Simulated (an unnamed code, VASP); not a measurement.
**Hg2F3: VASP beside the unnamed code**

The input POSCAR:

```
Hg2F3
1.0
    2.8435880000      4.9252370000      0.0000000000
   -2.8435880000      4.9252370000      0.0000000000
    0.0000000000     -3.2834920000      5.0131210000
Hg F
4 6
Direct
    0.3573100000      0.3573100000      0.0719300000
    0.1426900000      0.1426900000      0.4280700000
    0.6426900000      0.6426900000      0.9280700000
    0.8573100000      0.8573100000      0.5719300000
    0.5480000000      0.9520000000      0.7500000000
    0.2500000000      0.5480000000      0.7500000000
    0.9520000000      0.2500000000      0.7500000000
    0.4520000000      0.0480000000      0.2500000000
    0.7500000000      0.4520000000      0.2500000000
    0.0480000000      0.7500000000      0.2500000000
```

The input INCAR.step1:

```
PREC     = Accurate       # precision mode
ENCUT    = 520            # plane-wave cutoff, eV
ISMEAR   = -1             # smearing method
SIGMA    = 0.1            # smearing width, eV
LREAL    = F              # projectors in reciprocal space
LASPH    = T              # aspherical terms in the spheres
NELM     = 80             # most SCF steps
NBANDS   = 56             # bands
GGA      = PE             # functional
ALGO     = Normal         # electronic algorithm
EDIFF    = 1E-4           # SCF threshold, eV
LWAVE    = T              # write WAVECAR
LCHARG   = F              # write CHGCAR
```

File INCAR.step2:

```
PREC     = Accurate       # precision mode
ENCUT    = 520            # plane-wave cutoff, eV
EDIFF    = 1E-6           # SCF threshold, eV
ISMEAR   = -1             # smearing method
SIGMA    = 0.1            # smearing width, eV
LREAL    = F              # projectors in reciprocal space
LASPH    = T              # aspherical terms in the spheres
NELM     = 80             # most SCF steps
ALGO     = Normal         # electronic algorithm
ISIF     = 2              # what is computed and relaxed
LWAVE    = F              # write WAVECAR
LCHARG   = F              # write CHGCAR
METAGGA  = R2SCAN         # meta-GGA
LMIXTAU  = T            
NBANDS   = 56             # bands
ISTART   = 1
```

Contents of KPOINTS:

```
Automatic mesh
0
Gamma
  4 4 4
```

Input for the unnamed code:

```yaml
crystal:
  lattice:
    - [2.843588, 4.925237, 0.0]
    - [-2.843588, 4.925237, 0.0]
    - [0.0, -3.283492, 5.013121]
  atoms:
    - { symbol: Hg, position: [0.35731, 0.35731, 0.07193] }
    - { symbol: Hg, position: [0.14269, 0.14269, 0.42807] }
    - { symbol: Hg, position: [0.64269, 0.64269, 0.92807] }
    - { symbol: Hg, position: [0.85731, 0.85731, 0.57193] }
    - { symbol: F, position: [0.548, 0.952, 0.75] }
    - { symbol: F, position: [0.25, 0.548, 0.75] }
    - { symbol: F, position: [0.952, 0.25, 0.75] }
    - { symbol: F, position: [0.452, 0.048, 0.25] }
    - { symbol: F, position: [0.75, 0.452, 0.25] }
    - { symbol: F, position: [0.048, 0.75, 0.25] }
  symmetry: { tolerance: 0.0003 }
kpoints:
  mp_grid: { grid: [4, 4, 4], shift: [0, 0, 0] }
magnetization:
  spin_polarized: false
scf:
  occupations: { method: fermi_dirac }
hamiltonian:
  pseudopotentials: { kind: paw }
  xc: r2scan
basis:
  ecutwfc: 500
output:
  forces: true
  stress: true
  eigenvalues: true
```

Alike in both runs: task single point; functional r2SCAN; k mesh 4 × 4 × 4; no spin polarisation.

```csv
,VASP,unnamed code
version,VASP 6.6.1,unnamed code
potentials or method,"VASP PAW PBE potentials, release 64 (Hg, F)",PAW plane waves
plane-wave cutoff (eV),520,500
occupations,"fermi-dirac, width 0.1 eV",fermi-dirac
valence electrons in the cell,90,122
```

The unnamed code gave:

```
gap on the k mesh at the Fermi level (eV)                     : none
pressure (GPa)                                                : 26.0
traceless stress, the component that is largest in VASP (GPa) : -3.40
rms of the force components (eV/Å)                            : 0.190
```

Q: Which values does VASP return?

A: gap on the k mesh at the Fermi level (eV): none; pressure (GPa): 27.8; traceless stress, the component that is largest in VASP (GPa): -3.76; rms of the force components (eV/Å): 0.194.

VASP's potentials were made for PBE, not for r2SCAN. Atom by atom the forces differ by 0.014 eV/Å (rms over components). A gap of «none» marks a metal or a gap that the smearing closes. VASP's potentials hold 90 valence electrons a cell and the unnamed code's 122, so a difference there can come from the potentials and not from the codes.

Neither program's run includes spin-orbit coupling.
